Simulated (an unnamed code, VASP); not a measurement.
Sc in VASP and in the unnamed code

File INCAR:

```
SYSTEM = Sc
PREC = Accurate
ENCUT = 500
EDIFF = 1E-6
ISMEAR = -1
SIGMA = 0.2
LREAL = .False.
LASPH = .True.
NELM = 120
ALGO = Normal
ISIF = 2
LWAVE = .False.
LCHARG = .True.
LELF = .True.
LVHAR = .True.
NBANDS = 18
GGA_COMPAT = .False.
```

Contents of KPOINTS:

```
Automatic mesh
0
Gamma
  11 11 6
  0 0 0
```

The input POSCAR:

```
Sc
1.0
    3.2269060027      0.0000000000      0.0000000000
   -1.6134530014      2.7945825740      0.0000000000
    0.0000000000      0.0000000000      5.0094253455
Sc
2
Direct
    0.3333333333      0.6666666667      0.2500000000
    0.6666666667      0.3333333333      0.7500000000
```

Input for the unnamed code:

```yaml
crystal:
  lattice:
    - [3.2269060027, 0.0, 0.0]
    - [-1.6134530014, 2.794582574, 0.0]
    - [0.0, 0.0, 5.0094253455]
  atoms:
    - { symbol: Sc, position: [0.3333333333, 0.6666666667, 0.25] }
    - { symbol: Sc, position: [0.6666666667, 0.3333333333, 0.75] }
hamiltonian:
  xc: lda
  pseudopotentials:
    kind: paw
    paw:
      Sc: "pseudopotentials/Sc.paw"
basis:
  ecutwfc: 420
  fft_grid_basis: typed
kpoints:
  mp_grid: { grid: [11, 11, 6], shift: [0, 0, 0] }
magnetization:
  spin_polarized: false
scf:
  occupations: { method: fermi_dirac, width: 0.2 }
  lower_state_search: "off"
output:
  stress: true
```

Alike in both runs: task single point; functional LDA; k mesh 11 × 11 × 6; occupations fermi-dirac, width 0.2 eV; no spin polarisation.

```csv
,VASP,unnamed code
version,VASP 6.6.1,unnamed code
potentials or method,"VASP PAW LDA potentials, release 64 (Sc_sv), cutoff 500 eV","plane waves (420 eV) with PAW, scalar-relativistic"
valence electrons in the cell,22,22
```

|  | VASP | unnamed code | unnamed code less VASP |
| --- | --- | --- | --- |
| pressure (GPa) | 0.5 | 0.4 | -0.08 |
| traceless stress, the component that is largest in VASP (GPa) | 0.49 | 0.48 | -0.003 |

LDA's correlation is that of Perdew and Zunger in VASP and of Perdew and Wang (1992) in the unnamed code.

Time and hardware:

|  | VASP | unnamed code |
| --- | --- | --- |
| wall time | not given | 0.91 s |
| run on | 1 core | 2 threads |
| processor | AMD EPYC 7R43 (Zen 3) | Arm Neoverse V2 |
| launch command | `mpirun -np 1 vasp_std > vasp.out` | `dft run input.yaml --threads 2 --pin off --max-ram 5120MiB --backend cpu --events-out ev --progress --plain --runs-dir out` |

Each run was timed once on a shared host, so it is rough. A time includes anything else that the run computed. The unnamed code was a development build.
